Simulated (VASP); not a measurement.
Input of a VASP 6.6.1 run:

INCAR

```
SYSTEM = LaSc3F2
PREC     = Accurate       ! precision mode
ENCUT    = 600            ! plane-wave cutoff, eV
EDIFF    = 1E-6           ! SCF threshold, eV
ISMEAR   = 0              ! smearing method
SIGMA    = 0.1            ! smearing width, eV
LREAL    = .FALSE.        ! projectors in reciprocal space
LASPH    = .TRUE.         ! aspherical terms in the spheres
NELM     = 200            ! most SCF steps
ALGO     = Normal         ! electronic algorithm
ISIF     = 2              ! what is computed and relaxed
LWAVE    = .FALSE.        ! write WAVECAR
LCHARG   = .FALSE.        ! write CHGCAR
GGA      = PE             ! functional
NBANDS   = 38             ! bands
GGA_COMPAT= .FALSE.      
LMAXMIX  = 6              ! l up to which the mixer works
```

Contents of KPOINTS:

```
regular mesh
0
G
  4 4 2
  0 0 0
```

File POSCAR:

```
LaSc3F2
1.0
    3.8478771190      0.0000000000      0.0000000000
    0.0000000000      3.8478771190      0.0000000000
    0.0000000000      0.0000000000      8.6904152855
La Sc F
1 3 2
Direct
    0.5000000000      0.5000000000      0.7893887650
    0.0000000000      0.0000000000      0.1326714316
    0.0000000000      0.0000000000      0.5273447709
    0.5000000000      0.5000000000      0.3783365172
    0.0000000000      0.5000000000      0.0196292577
    0.5000000000      0.0000000000      0.0196292577
```

Potentials or basis: VASP PAW PBE potentials, release 64 (La, Sc_sv, F).

Launch:

```sh
$ cat potpaw_PBE.64/La/POTCAR potpaw_PBE.64/Sc_sv/POTCAR potpaw_PBE.64/F/POTCAR > POTCAR
$ mpirun -np 1 vasp_std > vasp.out
```

Q: Predict the largest force.

A: 0.089 eV/Å.

Q: Estimate the pressure.

A: 0.0 GPa.

Stress tensor (GPa, compression positive):
```
 0.13  0.00  0.00
 0.00  0.13  0.00
 0.00  0.00 -0.18
```

Caveat: the k points lie up to 0.41 Å⁻¹ apart, too coarse for converged energies and pressures of a metal.

Time and hardware: the PBE single point behind this (6 atoms in its input) took 83 s of wall time on one MPI rank of Intel Xeon 8481C. The host was shared with other jobs.
